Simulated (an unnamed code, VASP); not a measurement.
**One calculation of Gd, two programs**

```
Gd
1.0
     3.63600    0.00000    0.00000
    -1.81800    3.14887    0.00000
     0.00000    0.00000    5.78260
Gd
2
Direct
  0.33333 0.66667 0.25000
  0.66667 0.33333 0.75000
```

Alike in both runs: task single point; functional PBE; k mesh 6 × 6 × 4; occupations gaussian, width 0.1 eV; collinear spin.

|  | VASP | unnamed code |
| --- | --- | --- |
| version | VASP 6.6.1 | unnamed code |
| potentials or method | VASP PAW PBE potentials, release 64 (Gd) | scalar-relativistic, plane waves, PAW |
| plane-wave cutoff (eV) | 520 | 420 |
| valence electrons in the cell | 36 | 36 |

The unnamed code gave:

```
gap on the k mesh at the Fermi level (eV)                     : none
pressure (GPa)                                                : 0.5
traceless stress, the component that is largest in VASP (GPa) : 0.24
net moment per atom (μB)                                      : 7.70
size of the moment on the site where the two differ most (μB) : 7.39
```

Task: Estimate VASP's values.

Result: gap on the k mesh at the Fermi level (eV): none; pressure (GPa): 0.4; traceless stress, the component that is largest in VASP (GPa): 0.22; net moment per atom (μB): 7.70; size of the moment on the site where the two differ most (μB): 7.02.

Site moments also hang on the region over which each program counts them. A gap of «none» marks a metal or a gap that the smearing closes. The functional is the same, so the differences come from potentials, cutoffs and numerics.

Spin-orbit coupling is off throughout.

How long it took:

- unnamed code: 2.7 s of wall time on 2 threads of an Intel Xeon 6975P-C (Granite Rapids), started by `dft run input.yaml --threads 2 --pin off --max-ram 5120MiB --backend cpu --events-out ev --progress --plain --runs-dir out`.

Each run was timed once on a host shared with other jobs, which can slow it. A run may also have computed things that aren't shown. The unnamed code was a development build.
